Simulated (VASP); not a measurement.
# MnPt (P4/mmm) in VASP: single point with LDA

Aim: the single point of MnPt with LDA.

All numbers are computed with VASP 6.6.1; they aren't measurements. Logs are shortened: lines on timing, memory, paths and dates and some standing lists are left out, and cuts for length are marked.

## Step 1: The cell of the first run

Symmetry: P4/mmm, No. 123, tetragonal system. The conventional cell has a = 2.830 Å, b = 2.830 Å, c = 3.660 Å, α = 90.00°, β = 90.00°, γ = 90.00°. Within 3.7 Å of Mn (site symmetry 4/mmm) lie 8 Pt at 2.71 Å and 6 Mn at 2.83 to 3.66 Å. Pt (site symmetry 4/mmm) has 8 Mn at 2.71 Å and 6 Pt at 2.83 to 3.66 Å within 3.7 Å.

## Step 2: Single point, LDA, collinear spin, ferromagnetic start

Contents of INCAR:

```
SYSTEM = MnPt
PREC = Accurate ; ENCUT = 500
EDIFF = 1E-6 ; ISMEAR = -1
SIGMA = 0.1 ; LREAL = .False.
LASPH = .True. ; NELM = 200
ALGO = Normal ; ISIF = 2
LWAVE = .False. ; LCHARG = .False.
ISPIN = 2 ; MAGMOM = 4 0
LORBIT = 11 ; LMAXMIX = 4
NBANDS = 22 ; GGA_COMPAT = .False.
```

Contents of KPOINTS:

```
Automatic mesh
0
Gamma
  6 6 4
  0.5 0.5 0.5
```

Contents of POSCAR:

```
MnPt
1.0
    2.8300000000      0.0000000000      0.0000000000
    0.0000000000      2.8300000000      0.0000000000
    0.0000000000      0.0000000000      3.6600000000
Mn Pt
1 1
Direct
    0.0000000000      0.0000000000      0.0000000000
    0.5000000000      0.5000000000      0.5000000000
```

Potentials or basis: VASP PAW LDA potentials, release 64 (Mn_pv, Pt).

Command:

```
$ cat potpaw_LDA.64/Mn_pv/POTCAR potpaw_LDA.64/Pt/POTCAR > POTCAR
$ mpirun -np 1 vasp_std > vasp.out
```

OUTCAR:

```text
SYSTEM = MnPt
   PREC = Accurate
   ENCUT = 500
   EDIFF = 1E-6
   ISMEAR = -1
   LREAL = .False.
   LASPH = .True.
   NELM = 200
   ISIF = 2
   ISPIN = 2
   LORBIT = 11

 ion  position               nearest neighbor table
   1  0.000  0.000  0.000-   2 2.71   2 2.71   2 2.71   2 2.71   2 2.71   2 2.71   2 2.71   2 2.71

   2  0.500  0.500  0.500-   1 2.71   1 2.71   1 2.71   1 2.71   1 2.71   1 2.71   1 2.71   1 2.71

  LATTYP: Found a simple tetragonal cell.
 ALAT       =     2.8300000000
 C/A-ratio  =     1.2932862191

  Lattice vectors:

 A1 = (   2.8300000000,   0.0000000000,   0.0000000000)
 A2 = (   0.0000000000,   2.8300000000,   0.0000000000)
 A3 = (   0.0000000000,   0.0000000000,   3.6600000000)

Analysis of symmetry for initial positions (statically):
=====================================================================
 Subroutine PRICEL returns:
 Original cell was already a primitive cell.

 Routine SETGRP: Setting up the symmetry group for a
 simple tetragonal supercell.

 Subroutine GETGRP returns: Found 16 space group operations
 (whereof 16 operations were pure point group operations)
 out of a pool of 16 trial point group operations.

The static configuration has the point symmetry D_4h.

Analysis of symmetry for dynamics (positions and initial velocities):
=====================================================================
 Subroutine PRICEL returns:
 Original cell was already a primitive cell.

 Routine SETGRP: Setting up the symmetry group for a
 simple tetragonal supercell.

 Subroutine GETGRP returns: Found 16 space group operations
 (whereof 16 operations were pure point group operations)
 out of a pool of 16 trial point group operations.

The dynamic configuration has the point symmetry D_4h.

Analysis of structural, dynamic, and magnetic symmetry:
=====================================================================
 Subroutine PRICEL returns:
 Original cell was already a primitive cell.

 Routine SETGRP: Setting up the symmetry group for a
 simple tetragonal supercell.

 Subroutine GETGRP returns: Found 16 space group operations
 (whereof 16 operations were pure point group operations)
 out of a pool of 16 trial point group operations.

The overall configuration has the point symmetry D_4h.

 Subroutine INISYM returns: Found 16 space group operations
 (whereof 16 operations are pure point group operations),
 and found     1 'primitive' translations

----------------------------------------------------------------------------------------

                                     Primitive cell

  volume of cell :      29.3126

  direct lattice vectors                    reciprocal lattice vectors
     2.830000000  0.000000000  0.000000000     0.353356890  0.000000000  0.000000000
     0.000000000  2.830000000  0.000000000     0.000000000  0.353356890  0.000000000
     0.000000000  0.000000000  3.660000000     0.000000000  0.000000000  0.273224044

  length of vectors
     2.830000000  2.830000000  3.660000000     0.353356890  0.353356890  0.273224044

  position of ions in fractional coordinates (direct lattice)
     0.000000000  0.000000000  0.000000000
     0.500000000  0.500000000  0.500000000

  ion indices of the primitive-cell ions
   primitive index   ion index
                 1           1
                 2           2

----------------------------------------------------------------------------------------

 KPOINTS: Automatic mesh

Automatic generation of k-mesh.
 Grid dimensions read from file:
 generate k-points for:    6    6    4

 Generating k-lattice:

  Cartesian coordinates                     Fractional coordinates (reciprocal lattice)
     0.058892815  0.000000000  0.000000000     0.166666667  0.000000000  0.000000000
     0.000000000  0.058892815  0.000000000     0.000000000  0.166666667  0.000000000
     0.000000000  0.000000000  0.068306011     0.000000000  0.000000000  0.250000000

  Length of vectors
     0.058892815  0.058892815  0.068306011

  Shift w.r.t. Gamma in fractional coordinates (k-lattice)
     0.500000000  0.500000000  0.500000000

 Subroutine IBZKPT returns following result:
 ===========================================

 Found     12 irreducible k-points:

 Following reciprocal coordinates:
            Coordinates               Weight
  0.083333  0.083333  0.125000      8.000000
  0.250000  0.083333  0.125000     16.000000
  0.416667  0.083333  0.125000     16.000000
  0.250000  0.250000  0.125000      8.000000
  0.416667  0.250000  0.125000     16.000000
  0.416667  0.416667  0.125000      8.000000
  0.083333  0.083333  0.375000      8.000000
  0.250000  0.083333  0.375000     16.000000
  0.416667  0.083333  0.375000     16.000000
  0.250000  0.250000  0.375000      8.000000
  0.416667  0.250000  0.375000     16.000000
  0.416667  0.416667  0.375000      8.000000
   k-points           NKPTS =     12   k-points in BZ     NKDIM =     12   number of bands    NBANDS=     22
   number of dos      NEDOS =    301   number of ions     NIONS =      2
   total plane-waves  NPLWV =  16128
   dimension x,y,z NGX =    24 NGY =   24 NGZ =   28
   dimension x,y,z NGXF=    48 NGYF=   48 NGZF=   56
   ions per type =               1   1
   NGX,Y,Z   is equivalent  to a cutoff of  14.10, 14.10, 12.72 a.u.
   NGXF,Y,Z  is equivalent  to a cutoff of  28.20, 28.20, 25.44 a.u.
 SYSTEM =  MnPt
   PREC   = accura    normal or accurate (medium, high low for compatibility)
   ISTART =      0    job   : 0-new  1-cont  2-samecut
   ICHARG =      2    charge: 1-file 2-atom 10-const
   ISPIN  =      2    spin polarized calculation?
   LNONCOLLINEAR =      F non collinear calculations
   LSORBIT =      F    spin-orbit coupling
   LASPH  =      T    aspherical Exc in radial PAW
   ENCUT  =  500.0 eV  36.75 Ry    6.06 a.u.   5.16  5.16  6.67*2*pi/ulx,y,z
   NELM   =    200;   NELMIN=  2; NELMDL= -5     # of ELM steps
   EDIFF  = 0.1E-05   stopping-criterion for ELM
   LREAL  =      F    real-space projection
   EDIFFG = 0.1E-04   stopping-criterion for IOM
   NSW    =      0    number of steps for IOM
   IBRION =     -1    ionic relax: 0-MD 1-quasi-New 2-CG
   NFREE  =      0    steps in history (QN), initial steepest desc. (CG)
   ISIF   =      2    stress and relaxation
   ISYM   =      2    0-nonsym 1-usesym 2-fastsym
   POTIM  = 0.5000    time-step for ionic-motion
   TEBEG  =    0.0;   TEEND  =   0.0 temperature during run
   PSTRESS=    0.0 pullay stress
   NELECT =      23.0000    total number of electrons
   NUPDOWN=      -1.0000    fix difference up-down
   EMIN   =  10.00;   EMAX   =-10.00  energy-range for DOS
   EFERMI =   0.00;   METHOD = LEGACY
   ISMEAR =    -1;   SIGMA  =   0.10  broadening in eV -4-tet -1-fermi 0-gaus
   EFERMI_NEDOS =   21; number of points for ismear=-14 and -15
   IALGO  =     38    algorithm
   IMIX   =      4    mixing-type and parameters
     AMIX     =   0.40;   BMIX     =  1.00
     AMIX_MAG =   1.60;   BMIX_MAG =  1.00
  volume/ion in A,a.u.               =      14.66        98.91
  Fermi-wavevector in a.u.,A,eV,Ry     =   1.509962  2.853415 31.021098  2.279986
  Thomas-Fermi vector in A             =   2.620215
   LORBIT       =     11    0 simple, 1 ext, 2 COOP (PROOUT), +10 PAW based schemes
   GGA     = CA    functional components
   LHFCALC =     F    Hartree Fock is set to
   AEXX    =    0.0000 exact exchange contribution
   IVDW    =     0    specifies the selected vdW correction
   LEPSILON=     F    determine dielectric tensor
   LRPA    =     F    only Hartree local field effects (RPA)
 spin polarized calculation
  energy-cutoff  :      500.00
  volume of cell :       29.31
 maximum number of plane-waves:       753
 NGX is ok and might be reduce to    24

 number of electron      23.0000003 magnetization       3.7948632

 Free energy of the ion-electron system (eV)
  ---------------------------------------------------
  ext. energy  EPLUGINS =         0.00000000
  ---------------------------------------------------
  free energy    TOTEN  =       -17.59944240 eV

  energy without entropy =      -17.51825661  energy(sigma->0) =      -17.55884950

 E-fermi :   9.2958     XC(G=0): -13.1852

 val. band max:        9.2473543650   @ k =   0.2500   0.2500   0.1250
 cond. band min:       9.2970827195   @ k =   0.4167   0.4167   0.1250
 fundamental gap:      0.0497283545
 Fermi energy:         9.2958113926

 spin component 1

 k-point     1 :       0.0833    0.0833    0.1250
  band No.  band energies     occupation
      1     -39.7831      1.00000
      2     -39.6952      1.00000
      3     -39.6947      1.00000
      4       0.6301      1.00000
      5       3.6916      1.00000
      6       3.7966      1.00000
[... 14 lines left out ...]
     21      28.2223      0.00000
     22      29.0964      0.00000

 k-point     2 :       0.2500    0.0833    0.1250
  band No.  band energies     occupation
      1     -39.7794      1.00000
      2     -39.7405      1.00000
      3     -39.6913      1.00000
      4       1.7755      1.00000
      5       4.1615      1.00000
      6       4.6266      1.00000
[... 14 lines left out ...]
     21      28.2562      0.00000
     22      29.6616      0.00000

 k-point     3 :       0.4167    0.0833    0.1250
  band No.  band energies     occupation
      1     -39.7859      1.00000
      2     -39.7757      1.00000
      3     -39.6876      1.00000
      4       3.2327      1.00000
      5       4.4243      1.00000
      6       5.0463      1.00000
[... 14 lines left out ...]
     21      26.3077      0.00000
     22      28.7670      0.00000
[... 176 lines left out ...]
 k-point    11 :       0.4167    0.2500    0.3750
  band No.  band energies     occupation
      1     -39.7803      1.00000
      2     -39.7741      1.00000
      3     -39.7320      1.00000
      4       3.9267      1.00000
      5       4.6371      1.00000
      6       4.8033      1.00000
[... 14 lines left out ...]
     21      25.8760      0.00000
     22      28.9926      0.00000

 k-point    12 :       0.4167    0.4167    0.3750
  band No.  band energies     occupation
      1     -39.7763      1.00000
      2     -39.7762      1.00000
      3     -39.7704      1.00000
      4       3.8493      1.00000
      5       4.5333      1.00000
      6       4.6141      1.00000
[... 14 lines left out ...]
     21      22.3827      0.00000
     22      31.0445      0.00000
 Fermi energy:         9.2958113926

 spin component 2

 k-point     1 :       0.0833    0.0833    0.1250
  band No.  band energies     occupation
      1     -36.4115      1.00000
      2     -36.3240      1.00000
      3     -36.3233      1.00000
      4       0.9996      1.00000
      5       4.2110      1.00000
      6       4.2683      1.00000
[... 14 lines left out ...]
     21      28.9132      0.00000
     22      29.7603      0.00000

 k-point     2 :       0.2500    0.0833    0.1250
  band No.  band energies     occupation
      1     -36.4071      1.00000
      2     -36.3764      1.00000
      3     -36.3193      1.00000
      4       2.1580      1.00000
      5       4.6266      1.00000
      6       5.1843      1.00000
[... 14 lines left out ...]
     21      28.9656      0.00000
     22      30.1070      0.00000

 k-point     3 :       0.4167    0.0833    0.1250
  band No.  band energies     occupation
      1     -36.4290      1.00000
      2     -36.4026      1.00000
      3     -36.3149      1.00000
      4       3.5867      1.00000
      5       4.8618      1.00000
      6       5.3800      1.00000
[... 14 lines left out ...]
     21      26.8293      0.00000
     22      29.3412      0.00000
[... 176 lines left out ...]
 k-point    11 :       0.4167    0.2500    0.3750
  band No.  band energies     occupation
      1     -36.4221      1.00000
      2     -36.4009      1.00000
      3     -36.3661      1.00000
      4       4.3431      1.00000
      5       5.0072      1.00000
      6       5.5792      1.00000
[... 14 lines left out ...]
     21      26.3021      0.00000
     22      29.4848      0.00000

 k-point    12 :       0.4167    0.4167    0.3750
  band No.  band energies     occupation
      1     -36.4173      1.00000
      2     -36.4171      1.00000
      3     -36.3964      1.00000
      4       4.1200      1.00000
      5       4.8924      1.00000
      6       5.0078      1.00000
[... 14 lines left out ...]
     21      22.9440      0.00000
     22      31.5512      0.00000

------------------------ aborting loop because EDIFF is reached ----------------------------------------

  FORCE on cell =-STRESS in cart. coord.  units (eV):
  Direction    XX          YY          ZZ          XY          YZ          ZX
  --------------------------------------------------------------------------------------
  -------------------------------------------------------------------------------------
  Total       -2.0885004     -2.0885004     -2.7113827      0.0000000      0.0000000      0.0000000
  in kB     -114.1540165   -114.1540165   -148.1997404      0.0000000      0.0000000      0.0000000
  external PRESSURE =    -125.5025911 kB  Pullay stress =       0.0000000 kB

 VOLUME and BASIS-vectors are now :
 -----------------------------------------------------------------------------
  energy-cutoff  :      500.00
  volume of cell :       29.31
      direct lattice vectors                 reciprocal lattice vectors
     2.830000000  0.000000000  0.000000000     0.353356890  0.000000000  0.000000000
     0.000000000  2.830000000  0.000000000     0.000000000  0.353356890  0.000000000
     0.000000000  0.000000000  3.660000000     0.000000000  0.000000000  0.273224044

 POSITION                                       TOTAL-FORCE (eV/Angst)
 -----------------------------------------------------------------------------------
      0.00000      0.00000      0.00000         0.000000      0.000000      0.000000
      1.41500      1.41500      1.83000         0.000000      0.000000      0.000000
 -----------------------------------------------------------------------------------
    total drift:                                0.000000      0.000000     -0.000000

  FREE ENERGIE OF THE ION-ELECTRON SYSTEM (eV)
  ---------------------------------------------------
  free  energy   TOTEN  =       -17.5994423982 eV

  energy  without entropy=      -17.5182566115  energy(sigma->0) =      -17.55884950

 total charge

# of ion       s       p       d       tot
------------------------------------------
    1        0.313   6.260   4.978  11.550
    2        0.703   0.607   8.043   9.353
--------------------------------------------------
tot          1.016   6.867  13.020  20.903

 magnetization (x)

# of ion       s       p       d       tot
------------------------------------------
    1        0.010   0.013   3.388   3.411
    2       -0.033  -0.033   0.310   0.244
--------------------------------------------------
tot         -0.023  -0.020   3.698   3.655
```

Wall time 8 s (1 thread of Intel Xeon 8481C, shared host); peak memory 0.14 GiB.

Results:

- Free energy: -17.5994 eV
- Pressure: -12.6 GPa
- Net moment: 3.79 μB per cell
- Site moments: Mn +3.41; Pt +0.24 μB
- Valence electrons inside the program's atomic spheres: Mn 11.55; Pt 9.35

Stress tensor (GPa, compression positive):
```
-11.42   0.00   0.00
  0.00 -11.42   0.00
  0.00   0.00 -14.82
```

Levels at points of the mesh, in eV from the Fermi level:
Spin up:
```csv
k point,band 10,band 11,band 12,band 13,band 14,band 15,band 16,band 17
"(0.08, 0.08, 0.12)",-1.81,-1.18,-1.12,-0.44,-0.11,3.13,10.05,10.34
```
Spin down:
| k point | band 6 | band 7 | band 8 | band 9 | band 10 | band 11 | band 12 | band 13 |
| --- | --- | --- | --- | --- | --- | --- | --- | --- |
| (0.08, 0.08, 0.12) | -5.03 | -2.50 | -2.37 | -1.27 | 0.20 | 0.94 | 1.36 | 2.04 |

Caveat: the k points lie up to 0.43 Å⁻¹ apart; spin-orbit coupling is left out, which moves the levels of the heavy elements.
